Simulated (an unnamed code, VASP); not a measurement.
**MgSe: VASP beside the unnamed code**

The input POSCAR:

```
MgSe
1.0
    0.0000000000      2.7255000000      2.7255000000
    2.7255000000      0.0000000000      2.7255000000
    2.7255000000      2.7255000000      0.0000000000
Se Mg
1 1
Direct
    0.5000000000      0.5000000000      0.5000000000
    0.0000000000      0.0000000000      0.0000000000
```

INCAR.step1

```
ALGO = Normal ; EDIFF = 1E-5
ENCUT = 520 ; GGA = PE
GGA_COMPAT = False ; ISIF = 2
ISMEAR = 1 ; LASPH = True
LCHARG = False ; LREAL = False
LWAVE = True ; NBANDS = 11
NELM = 120 ; PREC = Accurate
SIGMA = 0.05
```

File INCAR.step2:

```
AEXX = 0.5 ; AGGAC = 1.0
AGGAX = 0.5 ; ALDAC = 0.0
ALDAX = 0.5 ; ALGO = Normal
EDIFF = 1E-6 ; ENCUT = 520
GGA = B5 ; GGA_COMPAT = False
ISIF = 2 ; ISMEAR = 1
ISTART = 1 ; LASPH = True
LCHARG = False ; LHFCALC = True
LREAL = False ; LWAVE = False
NBANDS = 11 ; NELM = 120
PREC = Accurate ; PRECFOCK = Normal
SIGMA = 0.05
```

File KPOINTS:

```
k-points
0
Gamma
  4 4 4
```

Contents of input.yaml:

```yaml
crystal:
  lattice: { a: 5.451, b: 5.451, c: 5.451, alpha: 90.0, beta: 90.0, gamma: 90.0 }
  space_group: 225
  reduce_to_primitive: true
  atoms:
    - { symbol: Se, wyckoff: "4b", position: [0.5, 0.0, 0.0] }
    - { symbol: Mg, wyckoff: "4a", position: [0.0, 0.0, 0.0] }
hamiltonian:
  xc: { name: BHLYP }
  pseudopotentials: { kind: paw, source: jth }
kpoints:
  mp_grid: { grid: [4, 4, 4] }
scf:
  occupations: { method: methfessel_paxton, width: 0.05 }
output:
  forces: true
  stress: true
  eigenvalues: true
```

Alike in both runs: task single point; functional BHLYP; k mesh 4 × 4 × 4; occupations methfessel-paxton of order 1, width 0.05 eV; no spin polarisation.

|  | VASP | unnamed code |
| --- | --- | --- |
| version | VASP 6.6.1 | unnamed code |
| potentials or method | VASP PAW PBE potentials, release 64 (Se, Mg) | JTH PAW |
| plane-wave cutoff (eV) | 520 | 900 |
| valence electrons in the cell | 8 | 16 |

The unnamed code gave:

```
gap on the k mesh at the Fermi level (eV) : 5.11
least direct gap on the mesh (eV)         : 6.27
pressure (GPa)                            : 1.6
```

Task: Which values does VASP return?

Result: gap on the k mesh at the Fermi level (eV): 5.13; least direct gap on the mesh (eV): 6.32; pressure (GPa): 1.2.

VASP's potentials were made for PBE, not for BHLYP. VASP's potentials hold 8 valence electrons a cell and the unnamed code's 16, so a difference there can come from the potentials and not from the codes.

The k mesh is coarse, so the values compare programs but aren't converged.

Time and hardware:

- unnamed code: 18 s of wall time on 1 thread of an Arm Neoverse V2, started by `dft run input.yaml --threads 1 --pin off --max-ram 2560MiB --backend cpu --events-out ev --progress --plain --runs-dir out`.

Each time is that of a single run on a host shared with other jobs, which can slow it. A time includes anything else that the run computed. The unnamed code was a development build. These times show the scale of the cost.
